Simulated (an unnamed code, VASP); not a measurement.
One calculation of SnTe, two programs

```
CELL_PARAMETERS angstrom
0.00000 3.60628 3.60628
3.60628 0.00000 3.60628
3.60628 3.60628 0.00000
ATOMIC_POSITIONS crystal
Sn 0.00000 0.00000 0.00000
Te 0.25000 0.25000 0.25000
```

Change from the starting cell: volume scaled by 1, norm-conserving files.

Alike in both runs: task single point; functional PBE; k mesh 12 × 12 × 12; occupations fermi-dirac, width 0.08 eV; no spin polarisation.

|  | VASP | unnamed code |
| --- | --- | --- |
| version | VASP 6.6.1 | unnamed code |
| potentials or method | VASP PAW PBE potentials, release 64 (Sn_d, Te) | scalar-relativistic |
| plane-wave cutoff (eV) | 520 | 1120 |
| valence electrons in the cell | 20 | 30 |

|  | VASP | unnamed code | unnamed code less VASP |
| --- | --- | --- | --- |
| pressure (GPa) | 0.0 | 0.0 | +0.02 |

VASP's potentials hold 20 valence electrons a cell and the unnamed code's 30, so a difference there can come from the potentials and not from the codes.

Neither program's run includes spin-orbit coupling.

Cost of the runs:

|  | VASP | unnamed code |
| --- | --- | --- |
| wall time | not given | 38 s |
| run on | 1 core | 1 thread |
| processor | Intel Xeon Platinum 8259CL (Skylake/Cascade Lake) | Intel Xeon Platinum 8488C (Sapphire Rapids) |
| launch command | `mpirun -np 1 vasp_std > vasp.out` | `dft run input.yaml --threads 1 --pin off --max-ram 2048MiB --backend cpu --events-out ev --progress --plain --runs-dir out` |

Each run was timed once on a host shared with other jobs, which can slow it. A run may also have computed things that aren't shown. The unnamed code was a development build. These times show the scale of the cost.
